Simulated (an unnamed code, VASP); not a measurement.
## CdS: VASP beside the unnamed code

```xyz
2
Lattice="0.0000 2.9122 2.9122 2.9122 0.0000 2.9122 2.9122 2.9122 0.0000" Properties=species:S:1:pos:R:3 pbc="T T T"
Cd    0.0000    0.0000    0.0000
S     4.3683    4.3683    4.3683
```

Alike in both runs: functional PBEsol; k mesh 8 × 8 × 8; occupations gaussian, width 0.02 eV; no spin polarisation.

The unnamed code relaxed the structure, and its values are those at the end. VASP's run is a single point on that final structure, the one shown.

|  | VASP | unnamed code |
| --- | --- | --- |
| version | VASP 6.6.1 | unnamed code |
| potentials or method | VASP PAW PBE potentials, release 64 (Cd, S) | scalar-relativistic, plane waves, PAW |
| plane-wave cutoff (eV) | 500 | 420 |
| valence electrons in the cell | 18 | 26 |

The unnamed code gave:

```
gap on the k mesh at the Fermi level (eV) : 1.01
least direct gap on the mesh (eV)         : 1.01
pressure (GPa)                            : 0.0
```

Question: Which values does VASP return?

Answer: gap on the k mesh at the Fermi level (eV): 1.02; least direct gap on the mesh (eV): 1.02; pressure (GPa): 0.4.

VASP's potentials were made for PBE, not for PBEsol, and the unnamed code warns of the same on its side. With one functional, cell and mesh, what is left measures potentials, basis and numerics. VASP's potentials hold 18 valence electrons a cell and the unnamed code's 26, so a difference there can come from the potentials and not from the codes.

How long it took:

- unnamed code: 7.8 s of wall time on 2 threads of an Intel Xeon Platinum 8259CL (Skylake/Cascade Lake), started by `dft run input.yaml --threads 2 --pin off --max-ram 5120MiB --backend cpu --events-out ev --progress --plain --runs-dir out`.

Each time is that of a single run on a host shared with other jobs, which can slow it. The unnamed code's time covers its whole relaxation, of 3 steps. The unnamed code was a development build. These times show the scale of the cost.
